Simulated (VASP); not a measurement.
# B17N18 (a cell with a defect): single point with LDA

System: B17N18 (a cell with a defect).

```
CELL_PARAMETERS angstrom
7.46503 0.00000 0.00000
-3.73252 6.46491 0.00000
0.00000 0.00000 6.49548
ATOMIC_POSITIONS crystal
B 0.12076 0.22674 0.25261
B 0.21491 0.10342 0.68702
B 0.11983 0.56045 0.26047
B 0.22235 0.45023 0.71437
B 0.12004 0.89639 0.26067
B 0.21291 0.77479 0.75916
B 0.45025 0.22472 0.35875
B 0.54189 0.10615 0.70307
B 0.45536 0.55971 0.27475
B 0.45542 0.89646 0.25999
B 0.54210 0.77021 0.74057
B 0.78425 0.22631 0.25872
B 0.88059 0.10864 0.73368
B 0.78234 0.55855 0.26697
B 0.87580 0.44756 0.76772
B 0.78608 0.89379 0.24744
B 0.87694 0.76701 0.78009
N 0.10503 0.21972 0.70407
N 0.22916 0.11668 0.26546
N 0.10252 0.55213 0.75465
N 0.23068 0.45001 0.25615
N 0.10445 0.88945 0.75647
N 0.23079 0.78370 0.26448
N 0.42001 0.18095 0.59981
N 0.56522 0.11616 0.27554
N 0.43415 0.56280 0.68883
N 0.56483 0.45088 0.29014
N 0.43609 0.89025 0.76527
N 0.56410 0.78325 0.24908
N 0.76724 0.22036 0.73014
N 0.89675 0.11677 0.23891
N 0.77503 0.55485 0.81594
N 0.89759 0.44995 0.26585
N 0.77053 0.88727 0.75557
N 0.89677 0.78333 0.25662
```

| Property | Result |
| --- | --- |
| Program | VASP 6.6.1 |
| Task | single point |
| Functional | LDA |
| Potentials or basis | VASP PAW LDA potentials, release 64 (B, N) |
| Cutoff | 520 eV |
| k mesh | 1 × 1 × 1, shifted |
| Occupations | fermi-dirac, width 0.01 eV |
| Spin | no spin polarisation |
| Dipole correction | no |
| Charge | -3 |
| Further INCAR settings | LREAL = Auto; ALGO = Normal; EDIFF = 1e-06; NBANDS = 94; NELECT = 144.0 |

| Item | Value |
| --- | --- |
| Largest force | 0.479 eV/Å |

Forces in eV/Å, atoms in the order of the input:
```
B   -0.172  0.063  0.007
B   -0.011 -0.036 -0.009
B   -0.177  0.092  0.024
B    0.255 -0.022 -0.157
B   -0.183  0.054 -0.022
B    0.146 -0.022  0.055
B   -0.116  0.061 -0.025
B    0.124 -0.073  0.018
B   -0.135  0.079 -0.013
B   -0.232  0.078  0.033
B    0.270 -0.093 -0.042
B   -0.187  0.139  0.054
B    0.192  0.013 -0.001
B   -0.163  0.112 -0.060
B    0.175  0.043 -0.004
B   -0.144  0.080 -0.011
B    0.004  0.013 -0.011
N   -0.142 -0.139  0.040
N    0.111 -0.116  0.244
N   -0.251  0.075 -0.014
N    0.134 -0.067  0.101
N   -0.034  0.015 -0.101
N    0.153 -0.063  0.011
N   -0.022 -0.181 -0.074
N    0.164 -0.077  0.059
N   -0.428  0.163  0.138
N    0.140 -0.024  0.087
N   -0.224  0.024 -0.236
N    0.205 -0.100  0.118
N   -0.126 -0.023 -0.117
N    0.220 -0.097  0.123
N    0.259  0.170 -0.119
N    0.155 -0.102 -0.004
N   -0.153  0.038 -0.040
N    0.191 -0.077 -0.051
```

Levels at points of the mesh, in eV from the Fermi level:
```tsv
k point	band 68	band 69	band 70	band 71	band 72	band 73	band 74	band 75	band 76	band 77
(0.25, 0.25, 0.25)	-2.39	-2.14	-1.88	-1.42	-0.29	1.66	1.82	2.03	2.46	2.92
```

It took 6.2 min on 1 thread of Intel(R) Xeon(R) Processor (Emerald Rapids), with other jobs on the host, peak memory 0.36 GiB.

Caveat: the cell carries a net charge on a neutralising background, which shifts energy and pressure; the cell is charged against a uniform background, so pressure and absolute levels hang on convention.
